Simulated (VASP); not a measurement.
SnTePbSe (an interface model), 16 atoms in the cell. The cell holds layers of an interface, 16 atoms: a = 4.465 Å, b = 4.465 Å, c = 25.133 Å, α = 90.00°, β = 90.00°, γ = 90.00°. 

```yaml
Program: VASP 6.6.1
Task: single point
Functional: PBE
Potentials_or_basis: VASP PAW PBE potentials, release 64 (Pb_d, Se, Sn_d, Te)
Cutoff: 400 eV
k_mesh: 6 × 6 × 1
Occupations: gaussian, width 0.03 eV
Spin: no spin polarisation
Dipole_correction: no
Further_INCAR_settings: ALGO = Normal; EDIFF = 1e-06; NBANDS = 94
```

Potentials or basis: VASP PAW PBE potentials, release 64 (Pb_d, Se, Sn_d, Te).

Command:

```sh
$ cat potpaw_PBE.64/Pb_d/POTCAR potpaw_PBE.64/Se/POTCAR potpaw_PBE.64/Sn_d/POTCAR potpaw_PBE.64/Te/POTCAR > POTCAR
$ mpirun -np 1 vasp_std > vasp.out
```

Hardware: 1 thread of AMD EPYC 7R13 Processor (Zen 3) (shared host).

How long does it take, and how much memory?

Run time: 5.7 min on 1 thread of AMD EPYC 7R13 Processor (Zen 3), on a shared host, peak memory 0.52 GiB. Counts: scf iterations 16, k points 10.
